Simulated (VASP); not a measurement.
# TiSO in VASP: single point with PBE-based screened hybrid with 40 % exact exchange

Aim: the single point of TiSO with PBE-based screened hybrid with 40 % exact exchange.

Everything below comes from runs of VASP 6.6.1. Logs are shortened: lines on timing, memory, paths and dates and some standing lists are left out, and cuts for length are marked.

**1. The cell of the first run**

The cell holds a slab with vacuum, 3 atoms: a = 3.167 Å, b = 3.167 Å, c = 29.536 Å, α = 90.00°, β = 90.00°, γ = 120.00°.

**2. Single point, PBE-based screened hybrid with 40 % exact exchange**

The input, POSCAR:

```
TiSO
1.0
    3.1667696418      0.0000000000      0.0000000000
   -1.5833848209      2.7425029577      0.0000000000
    0.0000000000      0.0000000000     29.5360470112
Ti O S
1 1 1
Direct
    0.0000000000      0.0000000000      0.3136102055
    0.3333333333      0.6666666667      0.3402049802
    0.6666666667      0.3333333333      0.2603220375
```

The input, INCAR.step1:

```
SYSTEM = TiSO
PREC = Accurate ; ENCUT = 520
EDIFF = 1E-5 ; ISMEAR = 0
SIGMA = 0.01 ; LREAL = .False.
LASPH = .True. ; NELM = 120
ALGO = Normal ; ISIF = 2
LWAVE = .True. ; LDIPOL = .True.
IDIPOL = 3 ; DIPOL = 0.5 0.5 0.305
GGA = PE ; NBANDS = 19
GGA_COMPAT = .False. ; NELMDL = -8
```

The input, INCAR.step2:

```
SYSTEM = TiSO
PREC = Accurate ; ENCUT = 520
EDIFF = 1E-6 ; ISMEAR = 0
SIGMA = 0.01 ; LREAL = .False.
LASPH = .True. ; NELM = 120
ALGO = Normal ; ISIF = 2
LWAVE = .False. ; LCHARG = .True.
LDIPOL = .True. ; IDIPOL = 3
DIPOL = 0.5 0.5 0.305 ; GGA = PE
LHFCALC = .True. ; AEXX = 0.4
HFSCREEN = 0.1 ; PRECFOCK = Normal
LELF = .True. ; LVHAR = .True.
LVACPOTAV = .True. ; ISTART = 1
NBANDS = 19 ; GGA_COMPAT = .False.
```

The input, KPOINTS:

```
regular mesh
0
Gamma
  6 6 1
  0 0 0
```

Potentials or basis: VASP PAW PBE potentials, release 64 (Ti_sv, O, S).

Started as:

```
$ cat potpaw_PBE.64/Ti_sv/POTCAR potpaw_PBE.64/O/POTCAR potpaw_PBE.64/S/POTCAR > POTCAR
$ cp INCAR.step1 INCAR
$ mpirun -np 1 vasp_std > vasp.out
$ cp INCAR.step2 INCAR
$ mpirun -np 1 vasp_std > vasp.out
```

OUTCAR:

```text
SYSTEM = TiSO
   PREC = Accurate
   ENCUT = 520
   EDIFF = 1E-6
   ISMEAR = 0
   LREAL = .False.
   LASPH = .True.
   NELM = 120
   ISIF = 2
   GGA = PE
   LHFCALC = .True.
   AEXX = 0.4
   HFSCREEN = 0.1
   PRECFOCK = Normal
   ISTART = 1

 ion  position               nearest neighbor table
   1  0.000  0.000  0.314-   2 1.99   2 1.99   2 1.99   3 2.41   3 2.41   3 2.41
   2  0.333  0.667  0.340-   1 1.99   1 1.99   1 1.99
   3  0.667  0.333  0.260-   1 2.41   1 2.41   1 2.41

  LATTYP: Found a hexagonal cell.
 ALAT       =     3.1667696418
 C/A-ratio  =     9.3268694449

  Lattice vectors:

 A1 = (   3.1667696418,   0.0000000000,   0.0000000000)
 A2 = (  -1.5833848209,   2.7425029577,   0.0000000000)
 A3 = (   0.0000000000,   0.0000000000,  29.5360470112)

Analysis of symmetry for initial positions (statically):
=====================================================================
 Subroutine PRICEL returns:
 Original cell was already a primitive cell.

 Routine SETGRP: Setting up the symmetry group for a
 hexagonal supercell.

 Subroutine GETGRP returns: Found  6 space group operations
 (whereof  6 operations were pure point group operations)
 out of a pool of 24 trial point group operations.

The static configuration has the point symmetry C_3v.

Analysis of symmetry for dynamics (positions and initial velocities):
=====================================================================
 Subroutine PRICEL returns:
 Original cell was already a primitive cell.

 Routine SETGRP: Setting up the symmetry group for a
 hexagonal supercell.

 Subroutine GETGRP returns: Found  6 space group operations
 (whereof  6 operations were pure point group operations)
 out of a pool of 24 trial point group operations.

The dynamic configuration has the point symmetry C_3v.

 Subroutine INISYM returns: Found  6 space group operations
 (whereof  6 operations are pure point group operations),
 and found     1 'primitive' translations

----------------------------------------------------------------------------------------

                                     Primitive cell

  volume of cell :     256.5169

  direct lattice vectors                    reciprocal lattice vectors
     3.166769642  0.000000000  0.000000000     0.315779205  0.182315209  0.000000000
    -1.583384821  2.742502958  0.000000000     0.000000000  0.364630418  0.000000000
     0.000000000  0.000000000 29.536047011     0.000000000  0.000000000  0.033856934

  length of vectors
     3.166769642  3.166769642 29.536047011     0.364630418  0.364630418  0.033856934

  position of ions in fractional coordinates (direct lattice)
     0.000000000  0.000000000  0.313610205
     0.333333333  0.666666667  0.340204980
     0.666666667  0.333333333  0.260322038

  ion indices of the primitive-cell ions
   primitive index   ion index
                 1           1
                 2           2
                 3           3

----------------------------------------------------------------------------------------

 KPOINTS: regular mesh

Automatic generation of k-mesh.
 Grid dimensions read from file:
 generate k-points for:    6    6    1

 Generating k-lattice:

  Cartesian coordinates                     Fractional coordinates (reciprocal lattice)
     0.052629868  0.030385868  0.000000000     0.166666667  0.000000000  0.000000000
     0.000000000  0.060771736  0.000000000     0.000000000  0.166666667  0.000000000
     0.000000000  0.000000000  0.033856934     0.000000000  0.000000000  1.000000000

  Length of vectors
     0.060771736  0.060771736  0.033856934

  Shift w.r.t. Gamma in fractional coordinates (k-lattice)
     0.000000000  0.000000000  0.000000000

 Subroutine IBZKPT returns following result:
 ===========================================

 Found      7 irreducible k-points:

 Following reciprocal coordinates:
            Coordinates               Weight
  0.000000  0.000000  0.000000      1.000000
  0.166667  0.000000  0.000000      6.000000
  0.333333 -0.000000  0.000000      6.000000
  0.500000  0.000000  0.000000      3.000000
  0.166667  0.166667  0.000000      6.000000
  0.333333  0.166667  0.000000     12.000000
  0.333333  0.333333  0.000000      2.000000
   k-points           NKPTS =      7   k-points in BZ     NKDIM =     36   number of bands    NBANDS=     19
   number of dos      NEDOS =    301   number of ions     NIONS =      3
   total plane-waves  NPLWV = 129024
   dimension x,y,z NGX =    24 NGY =   24 NGZ =  224
   dimension x,y,z NGXF=    48 NGYF=   48 NGZF=  448
   ions per type =               1   1   1
   NGX,Y,Z   is equivalent  to a cutoff of  12.60, 12.60, 12.61 a.u.
   NGXF,Y,Z  is equivalent  to a cutoff of  25.20, 25.20, 25.22 a.u.
 SYSTEM =  TiSO
   PREC   = accura    normal or accurate (medium, high low for compatibility)
   ISTART =      1    job   : 0-new  1-cont  2-samecut
   ICHARG =      0    charge: 1-file 2-atom 10-const
   ISPIN  =      1    spin polarized calculation?
   LNONCOLLINEAR =      F non collinear calculations
   LSORBIT =      F    spin-orbit coupling
   LASPH  =      T    aspherical Exc in radial PAW
   ENCUT  =  520.0 eV  38.22 Ry    6.18 a.u.   5.89  5.89 54.92*2*pi/ulx,y,z
   NELM   =    120;   NELMIN=  2; NELMDL=  0     # of ELM steps
   EDIFF  = 0.1E-05   stopping-criterion for ELM
   LREAL  =      F    real-space projection
   EDIFFG = 0.1E-04   stopping-criterion for IOM
   NSW    =      0    number of steps for IOM
   IBRION =     -1    ionic relax: 0-MD 1-quasi-New 2-CG
   NFREE  =      0    steps in history (QN), initial steepest desc. (CG)
   ISIF   =      2    stress and relaxation
   ISYM   =      3    0-nonsym 1-usesym 2-fastsym
   POTIM  = 0.5000    time-step for ionic-motion
   TEBEG  =    0.0;   TEEND  =   0.0 temperature during run
   PSTRESS=    0.0 pullay stress
   NELECT =      24.0000    total number of electrons
   NUPDOWN=      -1.0000    fix difference up-down
   EMIN   =  10.00;   EMAX   =-10.00  energy-range for DOS
   EFERMI =   0.00;   METHOD = LEGACY
   ISMEAR =     0;   SIGMA  =   0.01  broadening in eV -4-tet -1-fermi 0-gaus
   EFERMI_NEDOS =   21; number of points for ismear=-14 and -15
   IALGO  =     38    algorithm
   IMIX   =      1    mixing-type and parameters
     AMIX     =   0.40;   BMIX     =  1.00
     AMIX_MAG =   1.60;   BMIX_MAG =  1.00
  volume/ion in A,a.u.               =      85.51       577.02
  Fermi-wavevector in a.u.,A,eV,Ry     =   0.743202  1.404447  7.515158  0.552349
  Thomas-Fermi vector in A             =   1.838261
   LORBIT       =      0    0 simple, 1 ext, 2 COOP (PROOUT), +10 PAW based schemes
   GGA     = PE    functional components
   LHFCALC =     T    Hartree Fock is set to
   PRECFOCK=normal    Normal, Fast or Accurate (Low or Medium for compatibility)
   ENCUT4O =  -1.0   cutoff for four orbital integrals eV
   NKREDX  =     1    reduce k-point grid by
   NKREDY  =     1    reduce k-point grid by
   NKREDZ  =     1    reduce k-point grid by
   AEXX    =    0.4000 exact exchange contribution
   HFSCREEN=    0.1000 screening length (either q_TF or 0.3 A-1)
   HFSCREENC=   0.1000 screening length for correlation (either q_TF or 0.3 A-1)
   ENCUTFOCK=  -1.0 apply spherical cutoff to Coloumb kernel
   IVDW    =     0    specifies the selected vdW correction
   LEPSILON=     F    determine dielectric tensor
   LRPA    =     F    only Hartree local field effects (RPA)
 non-spin polarized calculation
 Gauss-broadening in eV      SIGMA  =   0.01
  energy-cutoff  :      520.00
  volume of cell :      256.52
 maximum number of plane-waves:      6940
 NGX is ok and might be reduce to    24
  NGX = 18; NGY = 18; NGZ =168

 number of electron      24.0000004 magnetization

 dipolmoment           0.000000      0.000000     -0.048251 electrons x Angstroem

 Free energy of the ion-electron system (eV)
  ---------------------------------------------------
  ext. energy  EPLUGINS =         0.00000000
  ---------------------------------------------------
  free energy    TOTEN  =       -33.32193984 eV

  energy without entropy =      -33.32193984  energy(sigma->0) =      -33.32193984

 E-fermi :  -4.0453     XC(G=0):  -1.4875

 val. band max:       -4.2776816835   @ k =   0.0000   0.0000   0.0000
 cond. band min:      -1.7094493283   @ k =   0.0000   0.0000   0.0000
 fundamental gap:      2.5682323551
 Fermi energy:        -4.0452892991

 k-point     1 :       0.0000    0.0000    0.0000
  band No.  band energies     occupation
      1     -70.2190      2.00000
      2     -43.7728      2.00000
      3     -43.6650      2.00000
      4     -43.6650      2.00000
      5     -27.3336      2.00000
      6     -20.0244      2.00000
      7     -11.3267      2.00000
      8     -11.3267      2.00000
      9     -11.3042      2.00000
     10      -7.4754      2.00000
     11      -4.2777      2.00000
     12      -4.2777      2.00000
     13      -1.7094      0.00000
     14      -1.7094      0.00000
     15      -0.5819      0.00000
     16       1.0787      0.00000
     17       1.7100      0.00000
     18       2.1204      0.00000
     19       2.2010      0.00000

 k-point     2 :       0.1667    0.0000    0.0000
  band No.  band energies     occupation
      1     -70.2096      2.00000
      2     -43.7767      2.00000
      3     -43.7429      2.00000
      4     -43.6853      2.00000
      5     -27.1899      2.00000
      6     -19.7348      2.00000
      7     -11.6239      2.00000
      8     -11.1416      2.00000
      9     -10.9539      2.00000
     10      -7.2246      2.00000
     11      -6.1845      2.00000
     12      -5.1750      2.00000
     13      -1.6183      0.00000
     14      -0.8333      0.00000
     15      -0.0487      0.00000
     16       0.9564      0.00000
     17       1.7873      0.00000
     18       1.8004      0.00000
     19       2.3024      0.00000

 k-point     3 :       0.3333   -0.0000    0.0000
  band No.  band energies     occupation
      1     -70.1905      2.00000
      2     -43.9599      2.00000
      3     -43.7254      2.00000
      4     -43.7175      2.00000
      5     -26.9367      2.00000
      6     -18.9516      2.00000
      7     -11.8705      2.00000
      8     -10.8105      2.00000
      9     -10.4758      2.00000
     10      -8.9929      2.00000
     11      -6.9070      2.00000
     12      -6.0345      2.00000
     13      -1.5977      0.00000
     14      -0.2813      0.00000
     15      -0.2568      0.00000
     16       1.0741      0.00000
     17       1.5493      0.00000
     18       3.2542      0.00000
     19       3.9254      0.00000

 k-point     4 :       0.5000    0.0000    0.0000
  band No.  band energies     occupation
      1     -70.1810      2.00000
      2     -44.0538      2.00000
      3     -43.7452      2.00000
      4     -43.7002      2.00000
      5     -26.8283      2.00000
      6     -18.3802      2.00000
      7     -12.2546      2.00000
      8     -10.6750      2.00000
      9     -10.5509      2.00000
     10      -9.2163      2.00000
     11      -7.4418      2.00000
     12      -6.2586      2.00000
     13      -1.5152      0.00000
     14      -0.4008      0.00000
     15      -0.2844      0.00000
     16       1.5417      0.00000
     17       1.5484      0.00000
     18       4.6815      0.00000
     19       5.3137      0.00000

 k-point     5 :       0.1667    0.1667    0.0000
  band No.  band energies     occupation
      1     -70.1953      2.00000
      2     -43.8952      2.00000
      3     -43.7365      2.00000
      4     -43.7231      2.00000
      5     -26.9944      2.00000
      6     -19.1862      2.00000
      7     -11.7066      2.00000
      8     -10.9818      2.00000
      9     -10.5310      2.00000
     10      -8.3578      2.00000
     11      -6.6695      2.00000
     12      -6.4116      2.00000
     13      -1.4032      0.00000
     14      -0.5116      0.00000
     15       0.1011      0.00000
     16       0.9529      0.00000
     17       1.1038      0.00000
     18       2.8131      0.00000
     19       3.4035      0.00000

 k-point     6 :       0.3333    0.1667    0.0000
  band No.  band energies     occupation
      1     -70.1810      2.00000
      2     -44.0071      2.00000
      3     -43.7937      2.00000
      4     -43.7007      2.00000
      5     -26.8237      2.00000
      6     -18.4135      2.00000
      7     -11.8259      2.00000
      8     -10.9068      2.00000
      9     -10.4676      2.00000
     10      -9.0679      2.00000
     11      -7.4576      2.00000
     12      -7.0983      2.00000
     13      -1.3827      0.00000
     14      -0.5010      0.00000
     15      -0.0063      0.00000
     16       0.6864      0.00000
     17       1.7803      0.00000
     18       4.8074      0.00000
     19       5.4944      0.00000

 k-point     7 :       0.3333    0.3333    0.0000
  band No.  band energies     occupation
      1     -70.1763      2.00000
      2     -43.9752      2.00000
      3     -43.8836      2.00000
      4     -43.6928      2.00000
      5     -26.7685      2.00000
      6     -18.1038      2.00000
      7     -11.5562      2.00000
      8     -10.8543      2.00000
      9     -10.7738      2.00000
     10      -8.5498      2.00000
     11      -8.3677      2.00000
     12      -7.7642      2.00000
     13      -1.1488      0.00000
     14      -0.7718      0.00000
     15      -0.1812      0.00000
     16       0.5562      0.00000
     17       2.2761      0.00000
     18       6.3631      0.00000
     19       7.0341      0.00000

------------------------ aborting loop because EDIFF is reached ----------------------------------------

  FORCE on cell =-STRESS in cart. coord.  units (eV):
  Direction    XX          YY          ZZ          XY          YZ          ZX
  --------------------------------------------------------------------------------------
  -------------------------------------------------------------------------------------
  Total       -1.0878279     -1.0878279     -1.3712127      0.0000000      0.0000000     -0.0000000
  in kB       -6.7944580     -6.7944580     -8.5644496      0.0000000      0.0000000     -0.0000000
  external PRESSURE =      -7.3844552 kB  Pullay stress =       0.0000000 kB

 VOLUME and BASIS-vectors are now :
 -----------------------------------------------------------------------------
  energy-cutoff  :      520.00
  volume of cell :      256.52
      direct lattice vectors                 reciprocal lattice vectors
     3.166769642  0.000000000  0.000000000     0.315779205  0.182315209  0.000000000
    -1.583384821  2.742502958  0.000000000     0.000000000  0.364630418  0.000000000
     0.000000000  0.000000000 29.536047011     0.000000000  0.000000000  0.033856934

 POSITION                                       TOTAL-FORCE (eV/Angst)
 -----------------------------------------------------------------------------------
      0.00000      0.00000      9.26281         0.000000     -0.000000     -0.410755
     -0.00000      1.82834     10.04831        -0.000000      0.000000     -0.275841
      1.58338      0.91417      7.68888        -0.000000      0.000000      0.686596
 -----------------------------------------------------------------------------------
    total drift:                               -0.000047      0.000025     -0.001989

  FREE ENERGIE OF THE ION-ELECTRON SYSTEM (eV)
  ---------------------------------------------------
  free  energy   TOTEN  =       -33.3219398431 eV

  energy  without entropy=      -33.3219398431  energy(sigma->0) =      -33.32193984

 vacuum level on the upper side and lower side of the slab         1.459         2.490
```

Wall time 39 min (1 thread of Intel Xeon Platinum 8259CL at 2.50GHz (Skylake/Cascade Lake), shared host); peak memory 0.51 GiB.

Results:

| Quantity | Value |
| --- | --- |
| Free energy | -33.3219 eV |
| Largest force | 0.687 eV/Å |
| Band gap on the k mesh | 2.57 eV |

Forces in eV/Å, atoms in the order of the input:
```
Ti   0.000  0.000 -0.411
O    0.000  0.000 -0.276
S    0.000  0.000  0.687
```

Levels at points of the mesh, in eV from the valence-band top:
```tsv
k point	band 8	band 9	band 10	band 11	band 12	band 13	band 14	band 15	band 16	band 17
(0.00, 0.00, 0.00)	-7.05	-7.03	-3.20	0.00	0.00	2.57	2.57	3.70	5.36	5.99
(0.50, 0.00, 0.00)	-6.40	-6.27	-4.94	-3.16	-1.98	2.76	3.88	3.99	5.82	5.83
```

Caveat: the PAW data sets were made with another functional, which shifts forces and pressure a little.
